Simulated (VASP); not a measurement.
Input of a VASP 6.6.1 run:

INCAR

```
PREC = Accurate
ENCUT = 600
EDIFF = 1E-6
ISMEAR = -5
SIGMA = 0.1
LREAL = F
LASPH = T
NELM = 120
ALGO = Normal
ISIF = 2
LWAVE = F
LCHARG = F
GGA = PE
NBANDS = 21
GGA_COMPAT = F
```

Contents of KPOINTS:

```
regular mesh
0
Gamma
  6 6 4
```

The input POSCAR:

```
CdSiN2
1.0
    3.0339884445      0.0000000000      0.0000000000
    0.0000000000      3.0339884445      0.0000000000
    0.0000000000      0.0000000000      5.1102333328
Cd N Si
1 2 1
Direct
    0.0000000000      0.0000000000      0.0000000000
    0.0000000000      0.5000000000      0.3197391373
    0.5000000000      0.0000000000      0.6802608627
    0.5000000000      0.5000000000      0.5000000000
```

Potentials or basis: VASP PAW PBE potentials, release 64 (Cd, N, Si).

The run is started by

```console
$ cat potpaw_PBE.64/Cd/POTCAR potpaw_PBE.64/N/POTCAR potpaw_PBE.64/Si/POTCAR > POTCAR
$ mpirun -np 1 vasp_std > vasp.out
```

Question: Estimate the largest force.

Answer: 0.021 eV/Å.

Question: What does it give for the band gap on the k mesh?

Answer: 1.18 eV (least direct gap 1.22 eV).

Forces on the atoms (eV/Å):
```
Cd   0.000  0.000  0.000
N    0.000  0.000  0.021
N    0.000  0.000 -0.021
Si   0.000  0.000  0.000
```

 A k mesh can miss the band edges.

Cost: the PBE single point behind this (4 atoms in its input) needed 18 s of wall time on one MPI rank of Intel Xeon (Emerald Rapids). The host was shared with other jobs.
